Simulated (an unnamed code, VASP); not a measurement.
# Y3Zr2F: VASP beside the unnamed code

```
CELL_PARAMETERS angstrom
-2.68518 2.68518 4.90191
2.68518 -2.68518 4.90191
2.68518 2.68518 -4.90191
ATOMIC_POSITIONS crystal
Y 0.67825 0.67825 0.00000
Y 0.32175 0.32175 0.00000
Y 0.00000 0.00000 0.00000
Zr 0.75000 0.25000 0.50000
Zr 0.25000 0.75000 0.50000
F 0.50000 0.50000 0.00000
```

Alike in both runs: task relaxation of cell and atoms; functional PBE; k mesh 4 × 4 × 4; occupations gaussian, width 0.1 eV; no spin polarisation.

|  | VASP | unnamed code |
| --- | --- | --- |
| version | VASP 6.6.1 | unnamed code |
| potentials or method | VASP PAW PBE potentials, release 64 (Y_sv, Zr_sv, F), cutoff 600 eV | scalar-relativistic, plane waves, PAW |
| valence electrons in the cell | 64 | 64 |

```csv
,VASP,unnamed code,unnamed code less VASP
"gap on the k mesh at the Fermi level, each at its own relaxed structure (eV)",none,none,-
relaxed volume (Å³/atom),31.12,31.21,+0.089
relaxed cell length with the largest relative difference (Å),6.896,6.904,+0.0072
```

A gap of «none» marks a metal or a gap that the smearing closes.

The k mesh is coarse, so the values compare programs but aren't converged. Noted on VASP's run: the volume moved by over 15 %.

Time and hardware:

|  | VASP | unnamed code |
| --- | --- | --- |
| wall time | not given | 113 s |
| run on | 1 core | 1 thread |
| processor | Intel Xeon Platinum 8259CL (Skylake/Cascade Lake) | Intel Xeon at 2.5 GHz (Skylake/Cascade Lake) |
| launch command | `mpirun -np 1 vasp_std > vasp.out` | `dft run input.yaml --threads 1 --pin off --max-ram 2560MiB --backend cpu --events-out ev --progress --plain --runs-dir out` |

Each time is that of a single run on a host shared with other jobs, which can slow it. The unnamed code's time covers its whole relaxation, of 9 steps. The unnamed code was a development build. These times show the scale of the cost.
